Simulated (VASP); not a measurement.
A run of VASP 6.6.1:

INCAR

```
PREC = Accurate ; ENCUT = 520
EDIFF = 1E-6 ; ISMEAR = 0
SIGMA = 0.01 ; LREAL = Auto
LASPH = T ; NELM = 60
ALGO = Normal ; ISIF = 2
LWAVE = F ; LCHARG = T
GGA = PE ; LELF = T
LVHAR = T ; NELECT = 136.0
NBANDS = 90
```

KPOINTS

```
Automatic mesh
0
Gamma
  1 1 1
  0.25 0.25 0.25
```

File POSCAR:

```
CaB15N16
1.0
   -3.6241103844      3.6241103844     -3.6241103844
    3.6241103844      3.6241103844      3.6241103844
    3.6241103844     -3.6241103844     -3.6241103844
B Ca N
15 1 16
Direct
   -0.0137227725     -0.0137227725     -0.0101202413
    0.0036025311      0.2500000000      0.7637227725
    0.0036025311      0.5137227725      0.5000000000
   -0.0137227725      0.7398797587      0.2362772275
    0.2500000000      0.0036025311      0.7637227725
    0.2500000000      0.5137227725      0.2536025311
    0.2500000000      0.7500000000      0.0000000000
    0.5137227725      0.0036025311      0.5000000000
    0.5137227725      0.2500000000      0.2536025311
    0.4963974689      0.4963974689      0.0101202413
    0.4963974689      0.7601202413      0.7463974689
    0.7398797587     -0.0137227725      0.2362772275
    0.7500000000      0.2500000000      0.0000000000
    0.7601202413      0.4963974689      0.7463974689
    0.7500000000      0.7500000000      0.5000000000
    0.2500000000      0.2500000000      0.5000000000
   -0.0625793410     -0.0625793410      0.1874206590
   -0.0054729956      0.2500000000      0.0067598823
    0.0122328779      0.5054729956      0.7554729956
   -0.0054729956      0.7567598823      0.5000000000
    0.2500000000     -0.0054729956      0.0067598823
    0.2500000000      0.2500000000      0.8125793410
    0.2500000000      0.5625793410      0.5000000000
    0.2500000000      0.7567598823      0.2445270044
    0.5054729956      0.0122328779      0.7554729956
    0.5625793410      0.2500000000      0.5000000000
    0.5054729956      0.5054729956      0.2622328779
    0.4877671221      0.7432401177     -0.0067598823
    0.7567598823     -0.0054729956      0.5000000000
    0.7567598823      0.2500000000      0.2445270044
    0.7432401177      0.4877671221     -0.0067598823
    0.7432401177      0.7432401177      0.7377671221
```

Potentials or basis: VASP PAW PBE potentials, release 64 (B, Ca_sv, N).

Launch:

```console
$ cat potpaw_PBE.64/B/POTCAR potpaw_PBE.64/Ca_sv/POTCAR potpaw_PBE.64/N/POTCAR > POTCAR
$ mpirun -np 1 vasp_std > vasp.out
```

Hardware: 1 thread of Intel(R) Xeon(R) Platinum 8488C (Sapphire Rapids), on a shared host.

Problem. How long does it take, and how much memory?

Solution. It took 48 s on 1 thread of Intel(R) Xeon(R) Platinum 8488C (Sapphire Rapids) (shared host), peak memory 0.33 GiB. Counts: scf iterations 14, k points 1.
